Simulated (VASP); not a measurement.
# Pb (Pm-3m) in VASP: notebook

The runs below take Pb through electric field gradients, with PBE.

Program: VASP 6.6.1. These are calculated values, not measurements. Logs are shortened: lines on timing, memory, paths and dates and some standing lists are left out, and cuts for length are marked.

## 1. The cell of the first run

The structure is cubic, space group Pm-3m (No. 221). Conventional cell: a = 3.201 Å, b = 3.201 Å, c = 3.201 Å, α = 90.00°, β = 90.00°, γ = 90.00°. Within 4.2 Å of Pb (site symmetry m-3m) lie 6 Pb at 3.20 Å.

## 2. Electric field gradients, PBE (volume scaled by 0.95)

INCAR reads:

```
SYSTEM = Pb
  PREC = Accurate
  ENCUT = 520
  EDIFF = 1E-8
  ISMEAR = -1
  SIGMA = 0.08
  LREAL = .False.
  LASPH = .True.
  NELM = 60
  ALGO = Normal
  ISIF = 2
  LWAVE = .False.
  LCHARG = .False.
  GGA = PE
  LEFG = .True.
  NBANDS = 13
```

KPOINTS reads:

```
Automatic mesh
0
Gamma
  11 11 11
  0 0 0
```

POSCAR reads:

```
Pb
1.0
    3.2007477412      0.0000000000      0.0000000000
    0.0000000000      3.2007477412      0.0000000000
    0.0000000000      0.0000000000      3.2007477412
Pb
1
Direct
    0.0000000000      0.0000000000      0.0000000000
```

Potentials or basis: VASP PAW PBE potentials, release 64 (Pb_d).

Started as:

```sh
cat potpaw_PBE.64/Pb_d/POTCAR > POTCAR
mpirun -np 1 vasp_std > vasp.out
```

OUTCAR:

```text
SYSTEM = Pb
   PREC = Accurate
   ENCUT = 520
   EDIFF = 1E-8
   ISMEAR = -1
   LREAL = .False.
   LASPH = .True.
   NELM = 60
   ISIF = 2
   GGA = PE

 ion  position               nearest neighbor table
   1  0.000  0.000  0.000-

  LATTYP: Found a simple cubic cell.
 ALAT       =     3.2007477412

  Lattice vectors:

 A1 = (   3.2007477412,   0.0000000000,   0.0000000000)
 A2 = (   0.0000000000,   3.2007477412,   0.0000000000)
 A3 = (   0.0000000000,   0.0000000000,   3.2007477412)

Analysis of symmetry for initial positions (statically):
=====================================================================
 Subroutine PRICEL returns:
 Original cell was already a primitive cell.

 Routine SETGRP: Setting up the symmetry group for a
 simple cubic supercell.

 Subroutine GETGRP returns: Found 48 space group operations
 (whereof 48 operations were pure point group operations)
 out of a pool of 48 trial point group operations.

The static configuration has the point symmetry O_h .

Analysis of symmetry for dynamics (positions and initial velocities):
=====================================================================
 Subroutine PRICEL returns:
 Original cell was already a primitive cell.

 Routine SETGRP: Setting up the symmetry group for a
 simple cubic supercell.

 Subroutine GETGRP returns: Found 48 space group operations
 (whereof 48 operations were pure point group operations)
 out of a pool of 48 trial point group operations.

The dynamic configuration has the point symmetry O_h .

 Subroutine INISYM returns: Found 48 space group operations
 (whereof 48 operations are pure point group operations),
 and found     1 'primitive' translations

----------------------------------------------------------------------------------------

                                     Primitive cell

  volume of cell :      32.7910

  direct lattice vectors                    reciprocal lattice vectors
     3.200747741  0.000000000  0.000000000     0.312426995  0.000000000  0.000000000
     0.000000000  3.200747741  0.000000000     0.000000000  0.312426995  0.000000000
     0.000000000  0.000000000  3.200747741     0.000000000  0.000000000  0.312426995

  length of vectors
     3.200747741  3.200747741  3.200747741     0.312426995  0.312426995  0.312426995

  position of ions in fractional coordinates (direct lattice)
     0.000000000  0.000000000  0.000000000

  ion indices of the primitive-cell ions
   primitive index   ion index
                 1           1

----------------------------------------------------------------------------------------

 KPOINTS: Automatic mesh

Automatic generation of k-mesh.
 Grid dimensions read from file:
 generate k-points for:   11   11   11

 Generating k-lattice:

  Cartesian coordinates                     Fractional coordinates (reciprocal lattice)
     0.028402454  0.000000000  0.000000000     0.090909091  0.000000000  0.000000000
     0.000000000  0.028402454  0.000000000     0.000000000  0.090909091  0.000000000
     0.000000000  0.000000000  0.028402454     0.000000000  0.000000000  0.090909091

  Length of vectors
     0.028402454  0.028402454  0.028402454

  Shift w.r.t. Gamma in fractional coordinates (k-lattice)
     0.000000000  0.000000000  0.000000000

 Subroutine IBZKPT returns following result:
 ===========================================

 Found     56 irreducible k-points:

 Following reciprocal coordinates:
            Coordinates               Weight
  0.000000  0.000000  0.000000      1.000000
  0.090909  0.000000  0.000000      6.000000
  0.181818  0.000000  0.000000      6.000000
  0.272727  0.000000  0.000000      6.000000
  0.363636  0.000000  0.000000      6.000000
  0.454545  0.000000  0.000000      6.000000
[... 16 lines left out ...]
  0.181818  0.090909  0.090909     24.000000
  0.272727  0.090909  0.090909     24.000000
 [... further k-points ...]
   k-points           NKPTS =     56   k-points in BZ     NKDIM =     56   number of bands    NBANDS=     13
   number of dos      NEDOS =    301   number of ions     NIONS =      1
   total plane-waves  NPLWV =  13824
   dimension x,y,z NGX =    24 NGY =   24 NGZ =   24
   dimension x,y,z NGXF=    48 NGYF=   48 NGZF=   48
   ions per type =               1
   NGX,Y,Z   is equivalent  to a cutoff of  12.47, 12.47, 12.47 a.u.
   NGXF,Y,Z  is equivalent  to a cutoff of  24.93, 24.93, 24.93 a.u.
 SYSTEM =  Pb
   PREC   = accura    normal or accurate (medium, high low for compatibility)
   ISTART =      0    job   : 0-new  1-cont  2-samecut
   ICHARG =      2    charge: 1-file 2-atom 10-const
   ISPIN  =      1    spin polarized calculation?
   LNONCOLLINEAR =      F non collinear calculations
   LSORBIT =      F    spin-orbit coupling
   LASPH  =      T    aspherical Exc in radial PAW
   ENCUT  =  520.0 eV  38.22 Ry    6.18 a.u.   5.95  5.95  5.95*2*pi/ulx,y,z
   NELM   =     60;   NELMIN=  2; NELMDL= -5     # of ELM steps
   EDIFF  = 0.1E-07   stopping-criterion for ELM
   LREAL  =      F    real-space projection
   EDIFFG = 0.1E-06   stopping-criterion for IOM
   NSW    =      0    number of steps for IOM
   IBRION =     -1    ionic relax: 0-MD 1-quasi-New 2-CG
   NFREE  =      0    steps in history (QN), initial steepest desc. (CG)
   ISIF   =      2    stress and relaxation
   ISYM   =      2    0-nonsym 1-usesym 2-fastsym
   POTIM  = 0.5000    time-step for ionic-motion
   TEBEG  =    0.0;   TEEND  =   0.0 temperature during run
   PSTRESS=    0.0 pullay stress
   NELECT =      14.0000    total number of electrons
   NUPDOWN=      -1.0000    fix difference up-down
   EMIN   =  10.00;   EMAX   =-10.00  energy-range for DOS
   EFERMI =   0.00;   METHOD = LEGACY
   ISMEAR =    -1;   SIGMA  =   0.08  broadening in eV -4-tet -1-fermi 0-gaus
   EFERMI_NEDOS =   21; number of points for ismear=-14 and -15
   IALGO  =     38    algorithm
   IMIX   =      4    mixing-type and parameters
     AMIX     =   0.40;   BMIX     =  1.00
     AMIX_MAG =   1.60;   BMIX_MAG =  1.00
  volume/ion in A,a.u.               =      32.79       221.28
  Fermi-wavevector in a.u.,A,eV,Ry     =   1.232725  2.329512 20.675548  1.519610
  Thomas-Fermi vector in A             =   2.367483
   LORBIT       =      0    0 simple, 1 ext, 2 COOP (PROOUT), +10 PAW based schemes
   GGA     = PE    functional components
   LHFCALC =     F    Hartree Fock is set to
   AEXX    =    0.0000 exact exchange contribution
   IVDW    =     0    specifies the selected vdW correction
   LEPSILON=     F    determine dielectric tensor
   LRPA    =     F    only Hartree local field effects (RPA)
 non-spin polarized calculation
  energy-cutoff  :      520.00
  volume of cell :       32.79
 maximum number of plane-waves:       903
 NGX is ok and might be reduce to    24
   NGX = 11   NGY = 11   NGZ = 11

 number of electron      14.0000008 magnetization

 Free energy of the ion-electron system (eV)
  ---------------------------------------------------
  ext. energy  EPLUGINS =         0.00000000
  ---------------------------------------------------
  free energy    TOTEN  =        -3.36636026 eV

  energy without entropy =       -3.35142948  energy(sigma->0) =       -3.35889487

 E-fermi :   6.1516     XC(G=0):  -9.7087

 val. band max:        6.1417482457   @ k =   0.3636   0.3636   0.2727
 cond. band min:       6.1920841867   @ k =   0.4545   0.3636   0.1818
 fundamental gap:      0.0503359409
 Fermi energy:         6.1516414641

 k-point     1 :       0.0000    0.0000    0.0000
  band No.  band energies     occupation
      1     -11.0547      2.00000
      2     -11.0547      2.00000
      3     -10.4320      2.00000
      4     -10.4320      2.00000
      5     -10.4320      2.00000
      6      -5.1800      2.00000
      7      11.2312      0.00000
      8      11.2312      0.00000
      9      11.2312      0.00000
     10      14.2190      0.00000
     11      15.6454      0.00000
     12      15.6454      0.00000
     13      24.3384      0.00000

 k-point     2 :       0.0909    0.0000    0.0000
  band No.  band energies     occupation
      1     -11.0520      2.00000
      2     -11.0177      2.00000
      3     -10.4456      2.00000
      4     -10.4456      2.00000
      5     -10.4309      2.00000
      6      -5.0608      2.00000
      7       9.7902      0.00000
      8      11.3708      0.00000
      9      11.3708      0.00000
     10      14.6751      0.00000
     11      15.7095      0.00000
     12      16.8859      0.00000
     13      23.6047      0.00000

 k-point     3 :       0.1818    0.0000    0.0000
  band No.  band energies     occupation
      1     -11.0448      2.00000
      2     -10.9194      2.00000
      3     -10.4817      2.00000
      4     -10.4817      2.00000
      5     -10.4279      2.00000
      6      -4.7040      2.00000
      7       7.5146      0.00000
      8      11.7713      0.00000
      9      11.7713      0.00000
     10      15.0331      0.00000
     11      15.9026      0.00000
     12      19.5730      0.00000
     13      22.2237      0.00000

 k-point     4 :       0.2727    0.0000    0.0000
  band No.  band energies     occupation
      1     -11.0354      2.00000
      2     -10.7927      2.00000
      3     -10.5285      2.00000
      4     -10.5285      2.00000
      5     -10.4239      2.00000
      6      -4.1245      2.00000
      7       5.3385      1.99992
      8      12.3718      0.00000
      9      12.3718      0.00000
     10      15.4750      0.00000
     11      16.2250      0.00000
     12      20.8518      0.00000
     13      21.4756      0.00000

 k-point     5 :       0.3636    0.0000    0.0000
  band No.  band energies     occupation
      1     -11.0268      2.00000
      2     -10.6787      2.00000
      3     -10.5710      2.00000
      4     -10.5710      2.00000
      5     -10.4203      2.00000
      6      -3.3951      2.00000
      7       3.4951      2.00000
      8      13.0436      0.00000
      9      13.0436      0.00000
     10      16.0756      0.00000
     11      16.6634      0.00000
     12      19.6742      0.00000
     13      19.7585      0.00000
[... 257 lines left out ...]
 k-point    22 :       0.0909    0.0909    0.0909
  band No.  band energies     occupation
      1     -10.9946      2.00000
      2     -10.9946      2.00000
      3     -10.4599      2.00000
      4     -10.4576      2.00000
      5     -10.4576      2.00000
      6      -4.8231      2.00000
      7       9.8462      0.00000
      8      10.1723      0.00000
      9      10.1723      0.00000
     10      16.4085      0.00000
     11      17.1774      0.00000
     12      17.1774      0.00000
     13      22.5200      0.00000

 k-point    23 :       0.1818    0.0909    0.0909
  band No.  band energies     occupation
      1     -10.9877      2.00000
      2     -10.8939      2.00000
      3     -10.4969      2.00000
      4     -10.4947      2.00000
      5     -10.4551      2.00000
      6      -4.4682      2.00000
      7       7.7676      0.00000
      8      10.3471      0.00000
      9      10.5554      0.00000
     10      16.8852      0.00000
     11      17.3319      0.00000
     12      19.5909      0.00000
     13      20.9206      0.00000

 k-point    24 :       0.2727    0.0909    0.0909
  band No.  band energies     occupation
      1     -10.9786      2.00000
      2     -10.7638      2.00000
      3     -10.5455      2.00000
      4     -10.5426      2.00000
      5     -10.4508      2.00000
      6      -3.8922      2.00000
      7       5.5910      1.99819
      8      10.9314      0.00000
      9      11.1409      0.00000
     10      17.0755      0.00000
     11      17.3954      0.00000
     12      19.6282      0.00000
     13      19.6967      0.00000

 [... further k-points ...]
[... 5 lines left out ...]
  --------------------------------------------------------------------------------------
  -------------------------------------------------------------------------------------
  Total        0.4006260      0.4006260      0.4006260      0.0000000      0.0000000     -0.0000000
  in kB       19.5747138     19.5747138     19.5747138      0.0000000      0.0000000     -0.0000000
  external PRESSURE =      19.5747138 kB  Pullay stress =       0.0000000 kB

 VOLUME and BASIS-vectors are now :
 -----------------------------------------------------------------------------
  energy-cutoff  :      520.00
  volume of cell :       32.79
      direct lattice vectors                 reciprocal lattice vectors
     3.200747741  0.000000000  0.000000000     0.312426995  0.000000000  0.000000000
     0.000000000  3.200747741  0.000000000     0.000000000  0.312426995  0.000000000
     0.000000000  0.000000000  3.200747741     0.000000000  0.000000000  0.312426995

 POSITION                                       TOTAL-FORCE (eV/Angst)
 -----------------------------------------------------------------------------------
      0.00000      0.00000      0.00000         0.000000      0.000000      0.000000
 -----------------------------------------------------------------------------------
    total drift:                                0.000000     -0.000000      0.000000

  FREE ENERGIE OF THE ION-ELECTRON SYSTEM (eV)
  ---------------------------------------------------
  free  energy   TOTEN  =        -3.3663602643 eV

  energy  without entropy=       -3.3514294837  energy(sigma->0) =       -3.35889487

 Electric field gradients (V/A^2)
---------------------------------------------------------------------
 ion       V_xx      V_yy      V_zz      V_xy      V_xz      V_yz
---------------------------------------------------------------------
   1       0.000     0.000    -0.000    -0.000     0.000    -0.000
---------------------------------------------------------------------

 Electric field gradients after diagonalization (V/A^2)
 (convention: |V_zz| > |V_xx| > |V_yy|)
----------------------------------------------------------------------
 ion       V_xx      V_yy      V_zz     asymmetry (V_yy - V_xx)/ V_zz
----------------------------------------------------------------------
   1       0.000     0.000    -0.000       0.718
----------------------------------------------------------------------

           NMR quadrupolar parameters

 Cq : quadrupolar parameter    Cq=e*Q*V_zz/h
 eta: asymmetry parameters     (V_yy - V_xx)/ V_zz
 Q  : nuclear electric quadrupole moment in mb (millibarn)
----------------------------------------------------------------------
 ion       Cq(MHz)       eta       Q (mb)
----------------------------------------------------------------------
   1      -0.000       0.718       1.000
----------------------------------------------------------------------
```

It took 16 s on 1 thread of AMD EPYC 7R43 (Zen 3), shared host; peak memory 0.11 GiB.

What came out:

| Property | Result |
| --- | --- |
| Free energy | -3.3664 eV |
| Pressure | 2.0 GPa |
| Band gap on the k mesh | zero (band 7 reaches 11.23 eV, above the bottom of band 8 at 4.48 eV) |

Caveat: without QUAD_EFG the Cq values of the log hold for a quadrupole moment of 1 mb, not for the nuclei; spin-orbit coupling is left out, which moves the levels of the heavy elements.

## 3. Electric field gradients, PBE (volume scaled by 0.975)

INCAR reads:

```
SYSTEM = Pb
PREC = Accurate
ENCUT = 520
EDIFF = 1E-8
ISMEAR = -1
SIGMA = 0.08
LREAL = .FALSE.
LASPH = .TRUE.
NELM = 100
ALGO = Normal
ISIF = 2
LWAVE = .FALSE.
LCHARG = .FALSE.
GGA = PE
LEFG = .TRUE.
NBANDS = 13
```

KPOINTS reads:

```
regular mesh
0
G
  11 11 11
  0 0 0
```

POSCAR reads:

```
Pb
1.0
    3.2285817274      0.0000000000      0.0000000000
    0.0000000000      3.2285817274      0.0000000000
    0.0000000000      0.0000000000      3.2285817274
Pb
1
Direct
    0.0000000000      0.0000000000      0.0000000000
```

Potentials or basis: VASP PAW PBE potentials, release 64 (Pb_d).

Started as:

```sh
cat potpaw_PBE.64/Pb_d/POTCAR > POTCAR
mpirun -np 1 vasp_std > vasp.out
```

OUTCAR:

```text
SYSTEM = Pb
   PREC = Accurate
   ENCUT = 520
   EDIFF = 1E-8
   ISMEAR = -1
   LREAL = .FALSE.
   LASPH = .TRUE.
   NELM = 100
   ISIF = 2
   GGA = PE

 ion  position               nearest neighbor table
   1  0.000  0.000  0.000-

  LATTYP: Found a simple cubic cell.
 ALAT       =     3.2285817274

  Lattice vectors:

 A1 = (   3.2285817274,   0.0000000000,   0.0000000000)
 A2 = (   0.0000000000,   3.2285817274,   0.0000000000)
 A3 = (   0.0000000000,   0.0000000000,   3.2285817274)

Analysis of symmetry for initial positions (statically):
=====================================================================
 Subroutine PRICEL returns:
 Original cell was already a primitive cell.

 Routine SETGRP: Setting up the symmetry group for a
 simple cubic supercell.

 Subroutine GETGRP returns: Found 48 space group operations
 (whereof 48 operations were pure point group operations)
 out of a pool of 48 trial point group operations.

[... 561 lines left out ...]

 VOLUME and BASIS-vectors are now :
 -----------------------------------------------------------------------------
  energy-cutoff  :      520.00
  volume of cell :       33.65
      direct lattice vectors                 reciprocal lattice vectors
     3.228581727  0.000000000  0.000000000     0.309733525  0.000000000  0.000000000
     0.000000000  3.228581727  0.000000000     0.000000000  0.309733525  0.000000000
     0.000000000  0.000000000  3.228581727     0.000000000  0.000000000  0.309733525

 POSITION                                       TOTAL-FORCE (eV/Angst)
 -----------------------------------------------------------------------------------
      0.00000      0.00000      0.00000         0.000000      0.000000      0.000000
 -----------------------------------------------------------------------------------
    total drift:                                0.000000      0.000000     -0.000000

  FREE ENERGIE OF THE ION-ELECTRON SYSTEM (eV)
  ---------------------------------------------------
  free  energy   TOTEN  =        -3.3742691213 eV

  energy  without entropy=       -3.3587708499  energy(sigma->0) =       -3.36651999

 Electric field gradients (V/A^2)
---------------------------------------------------------------------
 ion       V_xx      V_yy      V_zz      V_xy      V_xz      V_yz
---------------------------------------------------------------------
   1       0.000    -0.000     0.000     0.000     0.000     0.000
---------------------------------------------------------------------

 Electric field gradients after diagonalization (V/A^2)
 (convention: |V_zz| > |V_xx| > |V_yy|)
----------------------------------------------------------------------
 ion       V_xx      V_yy      V_zz     asymmetry (V_yy - V_xx)/ V_zz
----------------------------------------------------------------------
   1      -0.000     0.000     0.000       0.059
----------------------------------------------------------------------

           NMR quadrupolar parameters

 Cq : quadrupolar parameter    Cq=e*Q*V_zz/h
 eta: asymmetry parameters     (V_yy - V_xx)/ V_zz
 Q  : nuclear electric quadrupole moment in mb (millibarn)
----------------------------------------------------------------------
 ion       Cq(MHz)       eta       Q (mb)
----------------------------------------------------------------------
   1       0.000       0.059       1.000
----------------------------------------------------------------------
```

stdout:

```text
POSCAR found type information on POSCAR Pb
 POSCAR found :  1 types and       1 ions
 scaLAPACK will be used
 LDA part: xc-table for (Slater+PW92), standard interpolation
 POSCAR, INCAR and KPOINTS ok, starting setup
 FFT: planning ... GRIDC
 FFT: planning ... GRID_SOFT
 FFT: planning ... GRID
 WAVECAR not read
 entering main loop
ion   1
```

Wall time 18 s (1 thread of AMD EPYC 7R43 (Zen 3), shared host); peak memory 0.11 GiB.

What came out:

```
Free energy            : -3.3743 eV
Pressure               : 0.9 GPa
Band gap on the k mesh : zero (band 7 reaches 10.87 eV, above the bottom of band 8 at 4.26 eV)
```

Caveat: without QUAD_EFG the Cq values of the log hold for a quadrupole moment of 1 mb, not for the nuclei; spin-orbit coupling is left out, which moves the levels of the heavy elements.

[end of part 1 of 2]
